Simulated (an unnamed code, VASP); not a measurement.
Two plane-wave programs on SiO2

File INCAR:

```
PREC = Accurate
ENCUT = 520
EDIFF = 1E-6
ISMEAR = 0
SIGMA = 0.02
LREAL = F
LASPH = T
NELM = 100
ALGO = Normal
ISIF = 2
LWAVE = F
LCHARG = F
GGA = PS
NBANDS = 25
```

Contents of KPOINTS:

```
Automatic mesh
0
Gamma
  4 4 6
```

File POSCAR:

```
SiO2
1.0
   -2.3885848797      2.4146137571      3.7697606263
    2.3704856368     -2.3478870885      3.7159729780
    2.4211115729      2.3804137817     -3.7274496093
Si O
2 4
Direct
   -0.0307515946     -0.0022305666     -0.0007496808
    0.7266070421      0.2897720004      0.5390523173
    0.9500067252      0.6383290985      0.8484468233
    0.3664321211      0.2330867362      0.3625046623
    0.7375185214      0.1218099156      0.1393711296
    0.8822663358      0.0196771364      0.6449320950
```

Input for the unnamed code:

```yaml
crystal:
  lattice:
    - [-2.3885848797, 2.4146137571, 3.7697606263]
    - [2.3704856368, -2.3478870885, 3.715972978]
    - [2.4211115729, 2.3804137817, -3.7274496093]
  atoms:
    - { symbol: Si, position: [-0.0307515946, -0.0022305666, -0.0007496808] }
    - { symbol: Si, position: [0.7266070421, 0.2897720004, 0.5390523173] }
    - { symbol: O, position: [0.9500067252, 0.6383290985, 0.8484468233] }
    - { symbol: O, position: [0.3664321211, 0.2330867362, 0.3625046623] }
    - { symbol: O, position: [0.7375185214, 0.1218099156, 0.1393711296] }
    - { symbol: O, position: [0.8822663358, 0.0196771364, 0.644932095] }
basis:
  ecutwfc: 420
kpoints:
  mp_grid: { grid: [4, 4, 6] }
hamiltonian:
  xc: pbesol
scf:
  occupations: { method: gaussian, width: 0.02 }
output:
  forces: true
  stress: true
  eigenvalues: true
```

Change from the starting cell: kmesh displaced: [4, 4, 6] Gamma-centred.

Alike in both runs: task single point; functional PBEsol; k mesh 4 × 4 × 6; occupations gaussian, width 0.02 eV; no spin polarisation.

|  | VASP | unnamed code |
| --- | --- | --- |
| version | VASP 6.6.1 | unnamed code |
| potentials or method | VASP PAW PBE potentials, release 64 (Si, O), cutoff 520 eV | scalar-relativistic, plane waves, PAW |
| valence electrons in the cell | 32 | 32 |

|  | VASP | unnamed code | unnamed code less VASP |
| --- | --- | --- | --- |
| gap on the k mesh at the Fermi level (eV) | 5.60 | 5.60 | 0.000 |
| least direct gap on the mesh (eV) | 5.60 | 5.60 | 0.000 |
| pressure (GPa) | 9.6 | 9.1 | -0.51 |
| traceless stress, the component that is largest in VASP (GPa) | 12.68 | 12.63 | -0.046 |
| rms of the force components (eV/Å) | 2.925 | 2.893 | -0.0317 |

VASP's potentials were made for PBE, not for PBEsol. Atom by atom the forces differ by 0.049 eV/Å (rms over components).

How long it took:

- unnamed code: 12 s of wall time on 1 thread of an Arm Neoverse V1, started by `dft run input.yaml --threads 1 --pin off --max-ram 2560MiB --backend cpu --events-out ev --progress --plain --runs-dir out`.

Each run was timed once on a shared host, so it is rough. A time includes anything else that the run computed. The unnamed code was a development build. These times show the scale of the cost.
